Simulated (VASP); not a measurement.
# K2Al2H7 (a cell with a defect) in VASP: single point with PBE

Aim: the single point of K2Al2H7 (a cell with a defect) with PBE.

All numbers are computed with VASP 6.6.1; they aren't measurements. Logs are shortened: lines on timing, memory, paths and dates and some standing lists are left out, and cuts for length are marked.

## (1) The cell of the first run

The cell holds a defect, 11 atoms: a = 5.397 Å, b = 5.397 Å, c = 7.346 Å, α = 68.45°, β = 68.45°, γ = 90.00°.

## (2) Single point, PBE

INCAR

```
PREC = Accurate
ENCUT = 400
EDIFF = 1E-6
ISMEAR = 0
SIGMA = 0.1
LREAL = F
LASPH = T
NELM = 120
ALGO = Normal
ISIF = 2
LWAVE = F
LCHARG = T
GGA = PE
LELF = T
LVHAR = T
NBANDS = 26
GGA_COMPAT = F
```

KPOINTS

```
regular mesh
0
Gamma
  3 3 2
```

POSCAR

```
K2Al2H7
1.0
    0.0000000000      5.3965220000      0.0000000000
    5.3965220000      0.0000000000      0.0000000000
    2.6982610000      2.6982610000     -6.2775970000
K H Al
2 7 2
Direct
    0.3725548594      0.1188964846      0.7623834407
    0.6286934971      0.8767608635      0.2462748087
    0.8302787069      0.8197597097      0.8619239177
    0.2949729282      0.2595408481      0.4112349041
    0.8127747765      0.3214129327      0.8631852284
    0.7976277703      0.3283104952      0.4055586875
    0.1600897462      0.1851512580      0.1231401124
    0.4221696236      0.6689830342      0.6621732806
    0.2269378860      0.6864677462      0.1213739907
    0.8974028219      0.6455024313      0.7117250438
    0.1196168794      0.3647783001      0.2662284629
```

Potentials or basis: VASP PAW PBE potentials, release 64 (K_sv, H, Al).

Run with:

```bash
$ cat potpaw_PBE.64/K_sv/POTCAR potpaw_PBE.64/H/POTCAR potpaw_PBE.64/Al/POTCAR > POTCAR
$ mpirun -np 1 vasp_std > vasp.out
```

OUTCAR:

```text
PREC = Accurate
   ENCUT = 400
   EDIFF = 1E-6
   ISMEAR = 0
   LREAL = F
   LASPH = T
   NELM = 120
   ISIF = 2
   GGA = PE

 ion  position               nearest neighbor table
   1  0.373  0.119  0.762-
   2  0.629  0.877  0.246-
   3  0.830  0.820  0.862-  10 1.64
   4  0.295  0.260  0.411-  11 1.63
   5  0.813  0.321  0.863-  10 1.64
   6  0.798  0.328  0.406-  11 1.63
   7  0.160  0.185  0.123-  11 1.63
   8  0.422  0.669  0.662-
   9  0.227  0.686  0.121-  11 1.63
  10  0.897  0.646  0.712-   3 1.64   5 1.64
  11  0.120  0.365  0.266-   4 1.63   6 1.63   9 1.63   7 1.63

  LATTYP: Found a body centered tetragonal cell.
 ALAT       =     5.3965220000
 C/A-ratio  =     2.3265343864

  Lattice vectors:

 A1 = (  -2.6982610000,   2.6982610000,   6.2775970000)
 A2 = (   2.6982610000,  -2.6982610000,   6.2775970000)
 A3 = (   2.6982610000,   2.6982610000,  -6.2775970000)

Analysis of symmetry for initial positions (statically):
=====================================================================
 Subroutine PRICEL returns:
 Original cell was already a primitive cell.

 Routine SETGRP: Setting up the symmetry group for a
 body centered tetragonal supercell.

 Subroutine GETGRP returns: Found  1 space group operations
 (whereof  1 operations were pure point group operations)
 out of a pool of 16 trial point group operations.

The static configuration has the point symmetry C_1 .

Analysis of symmetry for dynamics (positions and initial velocities):
=====================================================================
 Subroutine PRICEL returns:
 Original cell was already a primitive cell.

 Routine SETGRP: Setting up the symmetry group for a
 body centered tetragonal supercell.

 Subroutine GETGRP returns: Found  1 space group operations
 (whereof  1 operations were pure point group operations)
 out of a pool of 16 trial point group operations.

The dynamic configuration has the point symmetry C_1 .

 Subroutine INISYM returns: Found  1 space group operations
 (whereof  1 operations are pure point group operations),
[... 122 lines left out ...]
   LREAL  =      F    real-space projection
   EDIFFG = 0.1E-04   stopping-criterion for IOM
   NSW    =      0    number of steps for IOM
   IBRION =     -1    ionic relax: 0-MD 1-quasi-New 2-CG
   NFREE  =      0    steps in history (QN), initial steepest desc. (CG)
   ISIF   =      2    stress and relaxation
   ISYM   =      2    0-nonsym 1-usesym 2-fastsym
   POTIM  = 0.5000    time-step for ionic-motion
   TEBEG  =    0.0;   TEEND  =   0.0 temperature during run
   PSTRESS=    0.0 pullay stress
   NELECT =      31.0000    total number of electrons
   NUPDOWN=      -1.0000    fix difference up-down
   EMIN   =  10.00;   EMAX   =-10.00  energy-range for DOS
   EFERMI =   0.00;   METHOD = LEGACY
   ISMEAR =     0;   SIGMA  =   0.10  broadening in eV -4-tet -1-fermi 0-gaus
   EFERMI_NEDOS =   21; number of points for ismear=-14 and -15
   IALGO  =     38    algorithm
   IMIX   =      4    mixing-type and parameters
     AMIX     =   0.40;   BMIX     =  1.00
     AMIX_MAG =   1.60;   BMIX_MAG =  1.00
  volume/ion in A,a.u.               =      16.62       112.16
  Fermi-wavevector in a.u.,A,eV,Ry     =   0.906125  1.712329 11.171243  0.821063
  Thomas-Fermi vector in A             =   2.029776
   LORBIT       =      0    0 simple, 1 ext, 2 COOP (PROOUT), +10 PAW based schemes
   GGA     = PE    functional components
   LHFCALC =     F    Hartree Fock is set to
   AEXX    =    0.0000 exact exchange contribution
   IVDW    =     0    specifies the selected vdW correction
   LEPSILON=     F    determine dielectric tensor
   LRPA    =     F    only Hartree local field effects (RPA)
 non-spin polarized calculation
 Gauss-broadening in eV      SIGMA  =   0.10
  energy-cutoff  :      400.00
  volume of cell :      182.82
 maximum number of plane-waves:      3364
   NGX = 17   NGY = 17   NGZ = 23

 number of electron      31.0000002 magnetization

 Free energy of the ion-electron system (eV)
  ---------------------------------------------------
  ext. energy  EPLUGINS =         0.00000000
  ---------------------------------------------------
  free energy    TOTEN  =       -33.13452299 eV

  energy without entropy =      -33.10534005  energy(sigma->0) =      -33.11993152

 E-fermi :   0.2197     XC(G=0):  -7.3572

 val. band max:        0.2011057525   @ k =   0.3333   0.3333   0.5000
 cond. band min:       0.5992914068   @ k =   0.0000   0.0000   0.0000
 fundamental gap:      0.3981856543
 Fermi energy:         0.2197210587

 k-point     1 :       0.0000    0.0000    0.0000
  band No.  band energies     occupation
      1     -30.0583      2.00000
      2     -29.8143      2.00000
      3     -13.5708      2.00000
      4     -13.5674      2.00000
      5     -13.5625      2.00000
      6     -13.3548      2.00000
[... 279 lines left out ...]
     25       6.3212      0.00000
     26       6.5784      0.00000

------------------------ aborting loop because EDIFF is reached ----------------------------------------

  FORCE on cell =-STRESS in cart. coord.  units (eV):
  Direction    XX          YY          ZZ          XY          YZ          ZX
  --------------------------------------------------------------------------------------
  -------------------------------------------------------------------------------------
  Total       -0.2553027     -4.8274469      1.0492762     -0.1133308     -0.0052113      0.0072323
  in kB       -2.2374050    -42.3064664      9.1955784     -0.9932014     -0.0456701      0.0633822
  external PRESSURE =     -11.7827643 kB  Pullay stress =       0.0000000 kB

 VOLUME and BASIS-vectors are now :
 -----------------------------------------------------------------------------
  energy-cutoff  :      400.00
  volume of cell :      182.82
      direct lattice vectors                 reciprocal lattice vectors
     0.000000000  5.396522000  0.000000000     0.000000000  0.185304535  0.079648311
     5.396522000  0.000000000  0.000000000     0.185304535  0.000000000  0.079648311
     2.698261000  2.698261000 -6.277597000     0.000000000  0.000000000 -0.159296623

 POSITION                                       TOTAL-FORCE (eV/Angst)
 -----------------------------------------------------------------------------------
      2.69874      4.06761     -4.78594         0.002622      0.001962     -0.007242
      5.39597      4.05727     -1.54601         0.000167      0.001108      0.006054
      6.74955      6.80631     -5.41081         0.005196     -0.000668      0.012208
      2.51024      2.70145     -2.58157         0.001097     -0.007005      0.001517
      4.06361      6.71526     -5.41873        -0.005605      0.003605      0.009718
      2.86604      5.39872     -2.54593         0.001023      0.004548     -0.003234
      1.33144      1.19619     -0.77302        -0.000056      0.005031     -0.002584
      5.39690      4.06496     -4.15686         0.004555     -0.002443      0.004227
      4.03204      1.55217     -0.76194        -0.000402      0.002848     -0.004388
      5.40389      6.76327     -4.46792        -0.006307     -0.001321     -0.029361
      2.68689      1.36387     -1.67128        -0.002291     -0.007665      0.013086
 -----------------------------------------------------------------------------------
    total drift:                                0.000010      0.000119     -0.000293

  FREE ENERGIE OF THE ION-ELECTRON SYSTEM (eV)
  ---------------------------------------------------
  free  energy   TOTEN  =       -33.1345229866 eV

  energy  without entropy=      -33.1053400503  energy(sigma->0) =      -33.11993152
```

stdout:

```text
POSCAR found type information on POSCAR K H Al
 POSCAR found :  3 types and      11 ions
 scaLAPACK will be used
 LDA part: xc-table for (Slater+PW92), standard interpolation
 -----------------------------------------------------------------------------
|                                                                             |
|           W    W    AA    RRRRR   N    N  II  N    N   GGGG   !!!           |
|           W    W   A  A   R    R  NN   N  II  NN   N  G    G  !!!           |
|           W    W  A    A  R    R  N N  N  II  N N  N  G       !!!           |
|           W WW W  AAAAAA  RRRRR   N  N N  II  N  N N  G  GGG   !            |
|           WW  WW  A    A  R   R   N   NN  II  N   NN  G    G                |
|           W    W  A    A  R    R  N    N  II  N    N   GGGG   !!!           |
|                                                                             |
|     Your reciprocal lattice and k-lattice belong to different lattice       |
|     classes:                                                                |
|                                                                             |
|        The reciprocal lattice is body-centered tetragonal,                  |
|        whereas your k-lattice is base-centered monoclinic.                  |
|                                                                             |
|     Results are often still useful ...                                      |
|                                                                             |
 -----------------------------------------------------------------------------

 POSCAR, INCAR and KPOINTS ok, starting setup
 FFT: planning ... GRIDC
 FFT: planning ... GRID_SOFT
 FFT: planning ... GRID
 WAVECAR not read
 entering main loop
```

It took 42 s on 1 thread of Intel Xeon 8481C, shared host; peak memory 0.24 GiB.

Results:

* Free energy: -33.1345 eV
* Pressure: -1.2 GPa
* Largest force: 0.030 eV/Å
* Band gap on the k mesh: zero (an odd number of electrons rules out a gap without spin polarisation)

Forces in eV/Å, atoms in the order of the input:
```
K    0.003  0.002 -0.007
K    0.000  0.001  0.006
H    0.005 -0.001  0.012
H    0.001 -0.007  0.002
H   -0.006  0.004  0.010
H    0.001  0.005 -0.003
H    0.000  0.005 -0.003
H    0.005 -0.002  0.004
H    0.000  0.003 -0.004
Al  -0.006 -0.001 -0.029
Al  -0.002 -0.008  0.013
```

Stress tensor (GPa, compression positive):
```
-0.22 -0.10  0.01
-0.10 -4.23  0.00
 0.01  0.00  0.92
```

Levels at points of the mesh, in eV from the Fermi level:
| k point | band 12 | band 13 | band 14 | band 15 | band 16 | band 17 | band 18 | band 19 | band 20 | band 21 |
| --- | --- | --- | --- | --- | --- | --- | --- | --- | --- | --- |
| (0.00, 0.00, 0.00) | -3.02 | -2.71 | -2.52 | -2.00 | 0.38 | 1.58 | 2.69 | 3.48 | 3.72 | 4.75 |
| (0.00, 0.00, 0.50) | -3.13 | -2.71 | -2.32 | -2.09 | 0.81 | 1.87 | 3.14 | 3.41 | 3.62 | 3.95 |

Caveat: the k points lie up to 0.50 Å⁻¹ apart, too coarse for converged energies and pressures of a metal; an odd number of electrons without spin polarisation forces a metal; a magnetic or distorted state may lie lower.

The gap in the log of VASP goes by the Fermi energy; the results here count the filled bands.